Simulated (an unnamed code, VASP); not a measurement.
# Ti3Al: VASP beside the unnamed code

Contents of INCAR:

```
PREC = Accurate
ENCUT = 520
EDIFF = 1E-7
ISMEAR = 0
SIGMA = 0.15
LREAL = F
LASPH = T
NELM = 60
ALGO = Fast
ISIF = 2
LWAVE = F
LCHARG = F
GGA = PE
NBANDS = 28
```

The input KPOINTS:

```
regular mesh
0
Gamma
  15 15 6
```

Contents of POSCAR:

```
Ti3Al
1.0
    2.9297375378      0.0000000000      0.0000000000
   -1.4648687689      2.5372271341      0.0000000000
    0.0000000000      0.0000000000      9.2315308735
Ti Al
3 1
Direct
    0.7332748145      0.4665496290      0.0000000000
    0.3123026218      0.6246052435      0.7504575700
    0.3123026218      0.6246052435      0.2495424300
    0.6231191843      0.2462383685      0.5000000000
```

Input for the unnamed code:

```yaml
crystal:
  lattice:
    - [2.9297375378, 0.0, 0.0]
    - [-1.4648687689, 2.5372271341, 0.0]
    - [0.0, 0.0, 9.2315308735]
  atoms:
    - { symbol: Ti, position: [0.7332748145, 0.466549629, 0.0] }
    - { symbol: Ti, position: [0.3123026218, 0.6246052435, 0.75045757] }
    - { symbol: Ti, position: [0.3123026218, 0.6246052435, 0.24954243] }
    - { symbol: Al, position: [0.6231191843, 0.2462383685, 0.5] }
basis:
  ecutwfc: 520.0
kpoints:
  mp_grid: { grid: [15, 15, 6] }
hamiltonian:
  xc: pbe
  pseudopotentials: { kind: paw, paw: { folder: soft_1 } }
scf:
  occupations: { method: gaussian, width: 0.15 }
output:
  forces: true
  stress: true
  eigenvalues: true
```

Change from the starting cell: mode 4 frozen in at +0.000 Å and mode 5 at +0.338 Å (largest displacements).

Alike in both runs: task single point; functional PBE; k mesh 15 × 15 × 6; occupations gaussian, width 0.15 eV; no spin polarisation.

|  | VASP | unnamed code |
| --- | --- | --- |
| version | VASP 6.6.1 | unnamed code |
| potentials or method | VASP PAW PBE potentials, release 64 (Ti_sv, Al) | scalar-relativistic, plane waves, PAW |
| plane-wave cutoff (eV) | 520 | 520 |
| valence electrons in the cell | 39 | 39 |

```tsv
	VASP	unnamed code	unnamed code less VASP
gap on the k mesh at the Fermi level (eV)	none	none	-
pressure (GPa)	-0.3	-0.1	+0.13
traceless stress, the component that is largest in VASP (GPa)	-1.63	-1.64	-0.013
rms of the force components (eV/Å)	0.154	0.155	+0.0008
```

Atom by atom the forces differ by 0.003 eV/Å (rms over components). A gap of «none» marks a metal or a gap that the smearing closes. The functional is the same, so the differences come from potentials, cutoffs and numerics.

Time and hardware:

- unnamed code: 41 s of wall time on 2 threads of an Arm Neoverse N1, started by `dft run input.yaml --threads 2 --pin off --max-ram 4096MiB --backend cpu --events-out ev --progress --plain --runs-dir out`.

Each time is that of a single run on a host shared with other jobs, which can slow it. A time includes anything else that the run computed. The unnamed code was a development build. These times show the scale of the cost.
